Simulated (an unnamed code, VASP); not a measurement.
WAu: VASP beside the unnamed code

```xyz
2
Lattice="0.0000 2.7480 2.7480 2.7480 0.0000 2.7480 2.7480 2.7480 0.0000" Properties=species:S:1:pos:R:3 pbc="T T T"
W     0.0000    0.0000    0.0000
Au    4.1220    4.1220    4.1220
```

Alike in both runs: task relaxation of cell and atoms; functional BLYP; dispersion D3(BJ); k mesh 8 × 8 × 8; occupations fermi-dirac, width 0.05 eV; no spin polarisation.

|  | VASP | unnamed code |
| --- | --- | --- |
| version | VASP 6.6.1 | unnamed code |
| potentials or method | VASP PAW PBE potentials, release 64 (W_sv, Au_sv_GW) | unnamed-code PAW |
| plane-wave cutoff (eV) | 540 | 420 |
| valence electrons in the cell | 33 | 33 |

The unnamed code gave:

| Item | Value |
| --- | --- |
| gap on the k mesh at the Fermi level, each at its own relaxed structure (eV) | none |
| relaxed volume (Å³/atom) | 24.06 |
| relaxed length of the cell vector where the two differ most in proportion (Å) | 4.082 |

**Question.** Which values does VASP return?

**Answer.** gap on the k mesh at the Fermi level, each at its own relaxed structure (eV): none; relaxed volume (Å³/atom): 24.10; relaxed length of the cell vector where the two differ most in proportion (Å): 4.085.

VASP's potentials were made for PBE, not for BLYP. A gap of «none» marks a metal or a gap that the smearing closes.

Neither program's run includes spin-orbit coupling. Noted on VASP's run: the volume moved by over 15 %. Noted on the unnamed code's run: the volume moved by over 15 %; the plane-wave basis is chosen anew once the cell has moved, so the energies of steps on either side of that aren't comparable.

Cost of the runs:

- unnamed code: 8 s of wall time on 2 threads of an Arm Neoverse V1, started by `dft run input.yaml --threads 2 --pin off --max-ram 5632MiB --backend cpu --events-out ev --progress --plain --runs-dir out`.

Each run was timed once on a shared host, so it is rough. The unnamed code's time covers its whole relaxation, of 5 steps. The unnamed code was a development build. These times show the scale of the cost.
